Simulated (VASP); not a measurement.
# ZnS: single point with PBEsol

The system is ZnS.

```
CELL_PARAMETERS angstrom
0.04424 2.70986 2.70986
2.70986 0.04424 2.70986
2.70986 2.70986 0.04424
ATOMIC_POSITIONS crystal
Zn 0.00144 0.00144 0.00144
S 0.24856 0.24856 0.24856
```

```yaml
Program: VASP 6.6.1
Task: single point
Functional: PBEsol
Potentials_or_basis: VASP PAW PBE potentials, release 64 (Zn, S)
Cutoff: 500 eV
k_mesh: 9 × 9 × 9
Occupations: gaussian, width 0.01 eV
Spin: non-collinear spin, zero start, spin-orbit coupling
Starting_moments: "[[0.0, 0.0, 0.0], [0.0, 0.0, 0.0]] μB"
```

- Pressure: -0.6 GPa
- Net moment: 0.00 μB per cell
- Valence electrons inside the program's atomic spheres: Zn 10.82; S 3.73

Stress tensor (GPa, compression positive):
```
-0.64 -0.80 -0.80
-0.80 -0.64 -0.80
-0.80 -0.80 -0.64
```

Moments on the atoms (μB; x, y, z):
```
Zn  0.00 0.00 0.00
S   0.00 0.00 0.00
```

It took 7.6 min on 1 thread of Oxide Virtual Turin-like Processor, on a shared host, peak memory 0.38 GiB.

Caveat: the PAW data sets were made with another functional, which shifts forces and pressure a little.
